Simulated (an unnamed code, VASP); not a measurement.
Mg2O: VASP beside the unnamed code

```
Mg O
1.0
     4.57499    0.00000    0.00000
     0.00000    4.57499    0.00000
     0.00000    0.00000    4.34319
Mg O
4 2
Direct
  0.25000 0.25000 0.41853
  0.75000 0.75000 0.41853
  0.75000 0.25000 0.91853
  0.25000 0.75000 0.91853
  0.50000 0.50000 0.15926
  0.00000 0.00000 0.65926
```

Alike in both runs: task relaxation of cell and atoms; functional PBE; k mesh 4 × 4 × 4; occupations gaussian, width 0.1 eV; no spin polarisation.

|  | VASP | unnamed code |
| --- | --- | --- |
| version | VASP 6.6.1 | unnamed code |
| potentials or method | VASP PAW PBE potentials, release 64 (Mg_sv, O) | scalar-relativistic, plane waves, PAW |
| plane-wave cutoff (eV) | 840 | 420 |
| valence electrons in the cell | 52 | 52 |

|  | VASP | unnamed code | unnamed code less VASP |
| --- | --- | --- | --- |
| gap on the k mesh at the Fermi level, each at its own relaxed structure (eV) | none | none | - |
| relaxed volume (Å³/atom) | 15.81 | 14.29 | -1.516 |
| relaxed length of the cell vector where the two differ most in proportion (Å) | 3.499 | 3.157 | -0.3422 |

A gap of «none» marks a metal or a gap that the smearing closes. One of these differences is far larger than is usual between the two programs; its cause wasn't traced.

The k mesh is coarse, so the values compare programs but aren't converged.

Cost of the runs:

- unnamed code: 100 s of wall time on 1 thread of an Intel Xeon Platinum 8375C (Ice Lake), started by `dft run input.yaml --threads 1 --pin off --max-ram 2560MiB --backend cpu --events-out ev --progress --plain --runs-dir out`.

Each time is that of a single run on a host shared with other jobs, which can slow it. The unnamed code's time covers its whole relaxation, of 27 steps. The unnamed code was a development build.
